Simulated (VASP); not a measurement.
Wanted: the native input for a VASP 6.6.1 run.

```yaml
Task: relaxation of volume and atoms at fixed shape
Functional: LDA
Potentials_or_basis: VASP PAW PBE potentials, release 64 (Ho)
Cutoff: 600 eV
k_mesh: 6 × 6 × 6
Occupations: fermi-dirac, width 0.1 eV
Spin: collinear spin, ferromagnetic start
Starting_moments: "[4.0] μB"
Dipole_correction: no
Further_INCAR_settings: ALGO = Normal; EDIFF = 1e-07; IBRION = 2; EDIFFG = -0.01; NSW = 80; ISIF = 8
```

The structure of Ho lies in POSCAR:

```
Ho
1.0
    0.0000000000      2.4942453500      2.4942453500
    2.4942453500      0.0000000000      2.4942453500
    2.4942453500      2.4942453500      0.0000000000
Ho
1
Direct
    0.0000000000      0.0000000000      0.0000000000
```

This isn't the form of Ho at room conditions, which is hcp.

One way to write it, as run:

INCAR

```
SYSTEM = Ho
ALGO = Normal
EDIFF = 1E-7
EDIFFG = -0.01
ENCUT = 600
GGA = CA
GGA_COMPAT = .False.
IBRION = 2
ISIF = 8
ISMEAR = -1
ISPIN = 2
LASPH = .True.
LCHARG = .False.
LMAXMIX = 6
LORBIT = 11
LREAL = .False.
LWAVE = .False.
MAGMOM = 4
NELM = 200
NELMIN = 4
NSW = 80
PREC = Accurate
SIGMA = 0.1
```

KPOINTS

```
k-points
0
Gamma
  6 6 6
  0 0 0
```

Potentials or basis: VASP PAW PBE potentials, release 64 (Ho).

Command:

```console
$ cat potpaw_PBE.64/Ho/POTCAR > POTCAR
$ mpirun -np 1 vasp_std > vasp.out
```

It gave:

* Relaxed volume: 27.65 Å³/atom
* Relaxed cell: a = 3.394 Å, b = 3.394 Å, c = 3.394 Å, α = 60.00°, β = 60.00°, γ = 60.00°
* Space group after relaxing (to 0.1 Å): Fm-3m (No. 225)
* Energy gained by relaxing: 30.1 meV/atom
* Ionic steps: 3
* Pressure after relaxing: -0.1 GPa
* Net moment: 3.58 μB per cell
* Site moments: Ho +3.50 μB
* Valence electrons inside the program's atomic spheres: Ho 18.62

Caveat: the k points lie up to 0.38 Å⁻¹ apart in the final cell; the magnetic or orbital state may not be the lowest; the PAW data sets were made with another functional, which shifts forces and pressure a little; semilocal functionals describe open f shells poorly, which spoils levels, moments and volumes.

Wall time 2.1 min on 1 thread of Intel Xeon 8481C (shared host), peak memory 0.18 GiB.
